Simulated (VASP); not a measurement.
Input of a VASP 6.6.1 run:

File INCAR:

```
SYSTEM = CuGe4
PREC = Accurate
ENCUT = 520
EDIFF = 1E-6
ISMEAR = 0
SIGMA = 0.1
LREAL = .FALSE.
LASPH = .TRUE.
NELM = 80
ALGO = Normal
ISIF = 2
LWAVE = .FALSE.
LCHARG = .FALSE.
LDIPOL = .TRUE.
IDIPOL = 3
DIPOL = 0.5 0.5 0.354
GGA = PE
NBANDS = 42
```

KPOINTS

```
regular mesh
0
G
  7 7 1
  0 0 0
```

POSCAR

```
CuGe4
1.0
    4.0740542205      0.0000000000      0.0000000000
    0.0000000000      4.0740542205      0.0000000000
    0.0000000000      0.0000000000     19.8557568590
Ge Cu
4 1
Direct
    0.0000000000      0.5000000000      0.2014529100
    0.0000000000      0.0000000000      0.2739958855
    0.5000000000      0.0000000000      0.3493666156
    0.5000000000      0.5000000000      0.4208228837
    0.5000000000      0.7500000000      0.5223424402
```

Potentials or basis: VASP PAW PBE potentials, release 64 (Ge_d, Cu).

The run is started by

```sh
$ cat potpaw_PBE.64/Ge_d/POTCAR potpaw_PBE.64/Cu/POTCAR > POTCAR
$ mpirun -np 1 vasp_std > vasp.out
```

Q: Estimate the largest force.

A: 0.172 eV/Å.

Q: Estimate the band gap on the k mesh.

A: Zero (an odd number of electrons rules out a gap without spin polarisation).

Forces on the atoms (eV/Å):
```
Ge   0.000  0.043 -0.090
Ge   0.000  0.102  0.130
Ge   0.000 -0.166  0.044
Ge   0.000  0.043 -0.109
Cu   0.000 -0.022  0.026
```

Caveat: an odd number of electrons without spin polarisation forces a metal; a magnetic or distorted state may lie lower.

Timing: the PBE single point behind this (5 atoms in its input) took 8.2 min of wall time on one MPI rank of AMD EPYC 7R43 (Zen 3). The host was shared with other jobs.
